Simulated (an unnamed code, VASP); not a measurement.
# In2AsN in VASP and in the unnamed code

```
N In As
1.0
     3.92913    0.00000    0.00000
     0.00000    3.92913    0.00000
     0.00000    0.00000    5.52263
N In As
1 2 1
Direct
  0.00000 0.00000 0.00000
  0.00000 0.50000 0.80027
  0.50000 0.00000 0.19973
  0.50000 0.50000 0.50000
```

Alike in both runs: task single point; functional PBE; k mesh 6 × 6 × 6; occupations fermi-dirac, width 0.02 eV; no spin polarisation.

```csv
,VASP,unnamed code
version,VASP 6.6.1,unnamed code
potentials or method,"VASP PAW PBE potentials, release 64 (N, In_d, As)","plane waves, PAW"
plane-wave cutoff (eV),520,420
valence electrons in the cell,36,46
```

|  | VASP | unnamed code | unnamed code less VASP |
| --- | --- | --- | --- |
| pressure (GPa) | 2.9 | 2.8 | -0.12 |
| rms of the force components (eV/Å) | 0.008 | 0.011 | +0.0038 |

With one functional, cell and mesh, what is left measures potentials, basis and numerics. VASP's potentials hold 36 valence electrons a cell and the unnamed code's 46, so a difference there can come from the potentials and not from the codes.
